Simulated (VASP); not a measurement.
# TaTe (Pm-3m) in VASP: further runs

Runs on TaTe. Level: PBE. Tasks: vibrations by perturbation theory, elastic constants.

All numbers are computed with VASP 6.6.1; they aren't measurements. Logs are shortened: lines on timing, memory, paths and dates and some standing lists are left out, and cuts for length are marked.

### Step 1. The cell of the first run

The structure is cubic, space group Pm-3m (No. 221). The conventional cell has a = 3.617 Å, b = 3.617 Å, c = 3.617 Å, α = 90.00°, β = 90.00°, γ = 90.00°. Ta (site symmetry m-3m) has 8 Te at 3.13 Å and 6 Ta at 3.62 Å within 4.1 Å. Te (site symmetry m-3m) has 8 Ta at 3.13 Å and 6 Te at 3.62 Å within 4.1 Å.

### Step 2. Vibrations by perturbation theory, PBE

File INCAR:

```
PREC     = Accurate       # precision mode
ENCUT    = 500            # plane-wave cutoff, eV
EDIFF    = 1E-8           # SCF threshold, eV
ISMEAR   = -1             # smearing method
SIGMA    = 0.05           # smearing width, eV
LREAL    = False          # projectors in reciprocal space
LASPH    = True           # aspherical terms in the spheres
NELM     = 120            # most SCF steps
ALGO     = Normal         # electronic algorithm
ISIF     = 2              # what is computed and relaxed
LWAVE    = False          # write WAVECAR
LCHARG   = True           # write CHGCAR
GGA      = PE             # functional
IBRION   = 8              # ionic algorithm
NSW      = 1              # ionic steps
GGA_COMPAT= False
```

File KPOINTS:

```
Automatic mesh
0
Gamma
  7 7 7
```

File POSCAR:

```
TaTe
1.0
    3.6169455900      0.0000000000      0.0000000000
    0.0000000000      3.6169455900      0.0000000000
    0.0000000000      0.0000000000      3.6169455900
Ta Te
1 1
Direct
    0.0000000000      0.0000000000      0.0000000000
    0.5000000000      0.5000000000      0.5000000000
```

Potentials or basis: VASP PAW PBE potentials, release 64 (Ta_pv, Te).

Launch:

```bash
$ cat potpaw_PBE.64/Ta_pv/POTCAR potpaw_PBE.64/Te/POTCAR > POTCAR
$ mpirun -np 1 vasp_std > vasp.out
```

OUTCAR:

```text
PREC = Accurate
   ENCUT = 500
   EDIFF = 1E-8
   ISMEAR = -1
   LREAL = False
   LASPH = True
   NELM = 120
   ISIF = 2
   GGA = PE
   IBRION = 8
   NSW = 1

 ion  position               nearest neighbor table
   1  0.000  0.000  0.000-   2 3.13   2 3.13   2 3.13   2 3.13   2 3.13   2 3.13   2 3.13   2 3.13

   2  0.500  0.500  0.500-   1 3.13   1 3.13   1 3.13   1 3.13   1 3.13   1 3.13   1 3.13   1 3.13

  LATTYP: Found a simple cubic cell.
 ALAT       =     3.6169455900

  Lattice vectors:

 A1 = (   3.6169455900,   0.0000000000,   0.0000000000)
 A2 = (   0.0000000000,   3.6169455900,   0.0000000000)
 A3 = (   0.0000000000,   0.0000000000,   3.6169455900)

Analysis of symmetry for initial positions (statically):
=====================================================================
 Subroutine PRICEL returns:
 Original cell was already a primitive cell.

 Routine SETGRP: Setting up the symmetry group for a
 simple cubic supercell.

 Subroutine GETGRP returns: Found 48 space group operations
 (whereof 48 operations were pure point group operations)
 out of a pool of 48 trial point group operations.

The static configuration has the point symmetry O_h .

Analysis of symmetry for dynamics (positions and initial velocities):
=====================================================================
 Subroutine PRICEL returns:
 Original cell was already a primitive cell.

 Routine SETGRP: Setting up the symmetry group for a
 simple cubic supercell.

 Subroutine GETGRP returns: Found 48 space group operations
 (whereof 48 operations were pure point group operations)
 out of a pool of 48 trial point group operations.

The dynamic configuration has the point symmetry O_h .

 Subroutine INISYM returns: Found 48 space group operations
 (whereof 48 operations are pure point group operations),
 and found     1 'primitive' translations

----------------------------------------------------------------------------------------

                                     Primitive cell

  volume of cell :      47.3180

  direct lattice vectors                    reciprocal lattice vectors
     3.616945590  0.000000000  0.000000000     0.276476374  0.000000000  0.000000000
     0.000000000  3.616945590  0.000000000     0.000000000  0.276476374  0.000000000
     0.000000000  0.000000000  3.616945590     0.000000000  0.000000000  0.276476374

  length of vectors
     3.616945590  3.616945590  3.616945590     0.276476374  0.276476374  0.276476374

  position of ions in fractional coordinates (direct lattice)
     0.000000000  0.000000000  0.000000000
     0.500000000  0.500000000  0.500000000

  ion indices of the primitive-cell ions
   primitive index   ion index
                 1           1
                 2           2

----------------------------------------------------------------------------------------

 KPOINTS: Automatic mesh

Automatic generation of k-mesh.
 Grid dimensions read from file:
 generate k-points for:    7    7    7

 Generating k-lattice:

  Cartesian coordinates                     Fractional coordinates (reciprocal lattice)
     0.039496625  0.000000000  0.000000000     0.142857143  0.000000000  0.000000000
     0.000000000  0.039496625  0.000000000     0.000000000  0.142857143  0.000000000
     0.000000000  0.000000000  0.039496625     0.000000000  0.000000000  0.142857143

  Length of vectors
     0.039496625  0.039496625  0.039496625

  Shift w.r.t. Gamma in fractional coordinates (k-lattice)
     0.000000000  0.000000000  0.000000000

 Subroutine IBZKPT returns following result:
 ===========================================

 Found     20 irreducible k-points:

 Following reciprocal coordinates:
            Coordinates               Weight
  0.000000  0.000000  0.000000      1.000000
  0.142857  0.000000  0.000000      6.000000
  0.285714  0.000000  0.000000      6.000000
  0.428571  0.000000  0.000000      6.000000
  0.142857  0.142857  0.000000     12.000000
  0.285714  0.142857  0.000000     24.000000
[... 12 lines left out ...]
  0.428571  0.428571  0.285714     24.000000
  0.428571  0.428571  0.428571      8.000000
   k-points           NKPTS =     20   k-points in BZ     NKDIM =     20   number of bands    NBANDS=     12
   number of dos      NEDOS =    301   number of ions     NIONS =      2
   total plane-waves  NPLWV =  21952
   dimension x,y,z NGX =    28 NGY =   28 NGZ =   28
[... 22 lines left out ...]
   POTIM  = 0.5000    time-step for ionic-motion
   TEBEG  =    0.0;   TEEND  =   0.0 temperature during run
   PSTRESS=    0.0 pullay stress
   NELECT =      17.0000    total number of electrons
   NUPDOWN=      -1.0000    fix difference up-down
   EMIN   =  10.00;   EMAX   =-10.00  energy-range for DOS
   EFERMI =   0.00;   METHOD = LEGACY
   ISMEAR =    -1;   SIGMA  =   0.05  broadening in eV -4-tet -1-fermi 0-gaus
   EFERMI_NEDOS =   21; number of points for ismear=-14 and -15
   IALGO  =     38    algorithm
   IMIX   =      4    mixing-type and parameters
     AMIX     =   0.40;   BMIX     =  1.00
     AMIX_MAG =   1.60;   BMIX_MAG =  1.00
  volume/ion in A,a.u.               =      23.66       159.66
  Fermi-wavevector in a.u.,A,eV,Ry     =   1.163811  2.199284 18.428496  1.354456
  Thomas-Fermi vector in A             =   2.300356
   LORBIT       =      0    0 simple, 1 ext, 2 COOP (PROOUT), +10 PAW based schemes
   GGA     = PE    functional components
   LHFCALC =     F    Hartree Fock is set to
   AEXX    =    0.0000 exact exchange contribution
   IVDW    =     0    specifies the selected vdW correction
   LEPSILON=     F    determine dielectric tensor
   LRPA    =     F    only Hartree local field effects (RPA)
 non-spin polarized calculation
  energy-cutoff  :      500.00
  volume of cell :       47.32
 maximum number of plane-waves:      1225
 NGX is ok and might be reduce to    28
   NGX = 13   NGY = 13   NGZ = 13

--------------------------------------- Ionic step        1  -------------------------------------------

 number of electron      17.0000002 magnetization

 Free energy of the ion-electron system (eV)
  ---------------------------------------------------
  ext. energy  EPLUGINS =         0.00000000
  ---------------------------------------------------
  free energy    TOTEN  =       -14.12107885 eV

  energy without entropy =      -14.09752269  energy(sigma->0) =      -14.10930077

 E-fermi :   7.7990     XC(G=0): -11.0939

 val. band max:        7.7633370247   @ k =   0.4286   0.4286   0.1429
 cond. band min:       7.8131454391   @ k =   0.4286   0.4286   0.1429
 fundamental gap:      0.0498084143
 Fermi energy:         7.7990087610

 k-point     1 :       0.0000    0.0000    0.0000
  band No.  band energies     occupation
      1     -27.6091      2.00000
      2     -27.6091      2.00000
      3     -27.6091      2.00000
      4      -5.9792      2.00000
      5       5.5486      2.00000
      6       5.5486      2.00000
      7       6.2113      2.00000
      8       6.2113      2.00000
      9       6.2113      2.00000
     10       8.2418      0.00028
     11       8.8230      0.00000
     12       8.8230      0.00000
[... 273 lines left out ...]
      1     -27.6626      2.00000
      2     -27.6621      2.00000
      3     -27.6621      2.00000
      4      -3.0184      2.00000
      5       2.1814      2.00000
      6       2.1814      2.00000
      7       2.4844      2.00000
      8       7.9060      0.21057
      9       8.5359      0.00000
     10       8.5359      0.00000
     11      10.6675      0.00000
     12      10.6675      0.00000

------------------------ aborting loop because EDIFF is reached ----------------------------------------

  FORCE on cell =-STRESS in cart. coord.  units (eV):
  Direction    XX          YY          ZZ          XY          YZ          ZX
  --------------------------------------------------------------------------------------
  -------------------------------------------------------------------------------------
  Total       -4.8657970     -4.8657970     -4.8657970     -0.0000000      0.0000000      0.0000000
  in kB     -164.7550141   -164.7550141   -164.7550141     -0.0000000      0.0000000      0.0000000
  external PRESSURE =    -164.7550141 kB  Pullay stress =       0.0000000 kB

 VOLUME and BASIS-vectors are now :
 -----------------------------------------------------------------------------
  energy-cutoff  :      500.00
  volume of cell :       47.32
      direct lattice vectors                 reciprocal lattice vectors
     3.616945590  0.000000000  0.000000000     0.276476374  0.000000000  0.000000000
     0.000000000  3.616945590  0.000000000     0.000000000  0.276476374  0.000000000
     0.000000000  0.000000000  3.616945590     0.000000000  0.000000000  0.276476374

 POSITION                                       TOTAL-FORCE (eV/Angst)
 -----------------------------------------------------------------------------------
      0.00000      0.00000      0.00000         0.000000      0.000000      0.000000
      1.80847      1.80847      1.80847         0.000000      0.000000      0.000000
 -----------------------------------------------------------------------------------
    total drift:                               -0.000000      0.000000     -0.000000

  FREE ENERGIE OF THE ION-ELECTRON SYSTEM (eV)
  ---------------------------------------------------
  free  energy   TOTEN  =       -14.1210788497 eV

  energy  without entropy=      -14.0975226863  energy(sigma->0) =      -14.10930077

[... ionic steps 2 to 3 ...]

--------------------------------------- Ionic step        4  -------------------------------------------

------------------------ aborting loop because EDIFF is reached ----------------------------------------

[... ionic steps 5 to 6 ...]

--------------------------------------- Ionic step        7  -------------------------------------------

 Free energy of the ion-electron system (eV)
  ---------------------------------------------------
  ---------------------------------------------------
  free energy    TOTEN  =        -0.04264978 eV

  energy without entropy =       -0.04264978

------------------------ aborting loop because EDIFF is reached ----------------------------------------

 INTERNAL STRAIN TENSOR  FOR ION    2  DIRECTION 1   (eV/Angst):
 -----------------------------------------------------------------------------
     0.03640 -0.00000  0.00000
     0.00000 -0.01836 -0.00000
    -0.00000 -0.00000 -0.01836

 INTERNAL STRAIN TENSOR FOR ION    2 for displacements in x,y,z  (eV/Angst):
          X           Y           Z          XY          YZ          ZX
  --------------------------------------------------------------------------------
  x     0.00000     0.00000     0.00000     0.00000     0.00000     0.00000
  y     0.00000     0.00000     0.00000     0.00000     0.00000     0.00000
  z     0.00000     0.00000     0.00000     0.00000     0.00000     0.00000

 SECOND DERIVATIVES (NOT SYMMETRIZED)
 ------------------------------------
               1X          1Y          1Z          2X          2Y          2Z
  1X    -0.693671   -0.000000   -0.000000    0.693671    0.000000    0.000000
  1Y    -0.000000   -0.693671   -0.000000    0.000000    0.693671    0.000000
  1Z    -0.000000    0.000000   -0.693671    0.000000   -0.000000    0.693671
  2X     0.688180   -0.000000    0.000000   -0.688180    0.000000   -0.000000
  2Y    -0.000000    0.688180    0.000000    0.000000   -0.688180   -0.000000
  2Z     0.000000   -0.000000    0.688180    0.000000    0.000000   -0.688180

 Eigenvectors and eigenvalues of the dynamical matrix
 ----------------------------------------------------

   1 f  =    1.501679 THz     9.435325 2PiTHz   50.090608 cm-1     6.210441 meV
             X         Y         Z           dx          dy          dz
      0.000000  0.000000  0.000000     0.000000    0.644577   -0.000000
      1.808473  1.808473  1.808473     0.000000   -0.764539    0.000000
[... 21 lines left out ...]
   6 f/i=    0.002941 THz     0.018477 2PiTHz    0.098091 cm-1     0.012162 meV
             X         Y         Z           dx          dy          dz
      0.000000  0.000000  0.000000    -0.764539    0.000000    0.000000
      1.808473  1.808473  1.808473    -0.644577   -0.000000    0.000000

--------------------------------------------------------------------------------------------------------

 ELASTIC MODULI CONTR FROM IONIC RELAXATION (kBar)
 Direction    XX          YY          ZZ          XY          YZ          ZX
 --------------------------------------------------------------------------------
 XX           0.0000      0.0000      0.0000      0.0000      0.0000      0.0000
 YY           0.0000      0.0000      0.0000      0.0000      0.0000      0.0000
 ZZ           0.0000      0.0000      0.0000      0.0000      0.0000      0.0000
 XY           0.0000      0.0000      0.0000      0.0000      0.0000      0.0000
 YZ           0.0000      0.0000      0.0000      0.0000      0.0000      0.0000
 ZX           0.0000      0.0000      0.0000      0.0000      0.0000      0.0000
 --------------------------------------------------------------------------------
```

It took 89 s on 1 thread of Intel Xeon (Emerald Rapids), shared host; peak memory 0.22 GiB.

Results:

- Highest phonon frequency at Γ, LO-TO splitting left out: 50 cm⁻¹

Phonon frequencies in cm⁻¹ (negative: imaginary):
| q point | frequencies |
| --- | --- |
| (0.000, 0.000, 0.000) | 0 0 0 50 50 50 |

Caveat: the cell stands under pressure or tension, which shifts response properties; spin-orbit coupling is left out, which moves the levels of the heavy elements.

[end of part 1 of 2]
